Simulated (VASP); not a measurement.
A run of VASP 6.6.1:

POSCAR

```
MnF2
1.0
    4.8107016017      0.0000000000      0.0000000000
    0.0000000000      4.8107016017      0.0000000000
    0.0000000000      0.0000000000      3.2935272425
Mn F
2 4
Direct
    0.0000000000      0.0000000000      0.0000000000
    0.5000000000      0.5000000000      0.5000000000
    0.3045029191      0.3045029191      0.0000000000
    0.1954970809      0.8045029191      0.5000000000
    0.6954970809      0.6954970809      0.0000000000
    0.8045029191      0.1954970809      0.5000000000
```

File INCAR.step1:

```
  ALGO = Normal
  EDIFF = 1E-5
  ENCUT = 660
  GGA = PE
  GGA_COMPAT = F
  ISMEAR = 0
  ISPIN = 2
  LASPH = T
  LCHARG = F
  LMAXMIX = 4
  LREAL = F
  LWAVE = T
  MAGMOM = 4.67 4.67 0 0 0 0
  NBANDS = 40
  NELM = 200
  PREC = Accurate
  SIGMA = 0.02
```

The input INCAR.step2:

```
  ALGO = Normal
  EDIFF = 1E-6
  ENCUT = 660
  GGA_COMPAT = F
  ISIF = 2
  ISMEAR = 0
  ISPIN = 2
  ISTART = 1
  LASPH = T
  LCHARG = T
  LELF = T
  LMAXMIX = 4
  LMIXTAU = T
  LORBIT = 11
  LREAL = F
  LVHAR = T
  LWAVE = F
  MAGMOM = 4.67 4.67 0 0 0 0
  METAGGA = R2SCAN
  NBANDS = 40
  NELM = 200
  PREC = Accurate
  SIGMA = 0.02
```

The input KPOINTS:

```
k-points
0
Gamma
  6 6 8
```

Potentials or basis: VASP PAW PBE potentials, release 64 (Mn_pv, F).

Run with:

```bash
$ cat potpaw_PBE.64/Mn_pv/POTCAR potpaw_PBE.64/F/POTCAR > POTCAR
$ cp INCAR.step1 INCAR
$ mpirun -np 1 vasp_std > vasp.out
$ cp INCAR.step2 INCAR
$ mpirun -np 1 vasp_std > vasp.out
```

Hardware: 1 thread of Oxide Virtual Turin-like Processor (shared host).

**Question.** How long does it take, and how much memory?

**Answer.** Run time: 17 min on 1 thread of Oxide Virtual Turin-like Processor, with other jobs on the host, peak memory 0.42 GiB. Counts: k points 50.
